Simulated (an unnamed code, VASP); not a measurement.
**One calculation of Zr, two programs**

File INCAR:

```
SYSTEM = Zr
  PREC = Accurate
  ENCUT = 520
  EDIFF = 1E-7
  ISMEAR = -1
  SIGMA = 0.05
  LREAL = .False.
  LASPH = .True.
  NELM = 150
  ALGO = Normal
  ISIF = 2
  LWAVE = .False.
  LCHARG = .True.
  ISPIN = 2
  MAGMOM = 1 1
  LORBIT = 11
  LMAXMIX = 4
  GGA = RP
  LELF = .True.
  LVHAR = .True.
  NBANDS = 23
```

File KPOINTS:

```
regular mesh
0
Gamma
  18 18 10
  0 0 0
```

File POSCAR:

```
Zr
1.0
    3.1717307684      0.0000000000      0.0000000000
   -1.5858653842      2.7467994194      0.0000000000
    0.0000000000      0.0000000000      5.0575832876
Zr
2
Direct
    0.3333333333      0.6666666667      0.2500000000
    0.6666666667      0.3333333333      0.7500000000
```

Input for the unnamed code:

```yaml
crystal:
  lattice:
    - [3.1717307684, 0.0, 0.0]
    - [-1.5858653842, 2.7467994194, 0.0]
    - [0.0, 0.0, 5.0575832876]
  atoms:
    - { symbol: Zr, position: [0.3333333333, 0.6666666667, 0.25], spin: 1.0 }
    - { symbol: Zr, position: [0.6666666667, 0.3333333333, 0.75], spin: 1.0 }
hamiltonian:
  xc: rpbe
  pseudopotentials:
    kind: paw
    paw:
      Zr: "pseudopotentials/Zr.paw"
basis:
  ecutwfc: 420
  fft_grid_basis: typed
kpoints:
  mp_grid: { grid: [18, 18, 10], shift: [0, 0, 0] }
magnetization:
  spin_polarized: true
scf:
  occupations: { method: fermi_dirac, width: 0.05 }
output:
  stress: true
```

Alike in both runs: task single point; functional RPBE; k mesh 18 × 18 × 10; occupations fermi-dirac, width 0.05 eV; collinear spin.

|  | VASP | unnamed code |
| --- | --- | --- |
| version | VASP 6.6.1 | unnamed code |
| potentials or method | VASP PAW PBE potentials, release 64 (Zr_sv) | plane waves (420 eV) with PAW, scalar-relativistic |
| plane-wave cutoff (eV) | 520 | 420 |
| valence electrons in the cell | 24 | 24 |

VASP gave:

| Item | Value |
| --- | --- |
| pressure (GPa) | 8.6 |
| traceless stress, the component that is largest in VASP (GPa) | 0.51 |
| net moment per atom (μB) | 0.00 |

Question: Estimate the unnamed code's values.

Answer: Pressure (GPa): 8.6; traceless stress, the component that is largest in VASP (GPa): 0.52; net moment per atom (μB): 0.00.

VASP's potentials were made for PBE, not for RPBE. The unnamed code's warnings: seeded moment not kept.
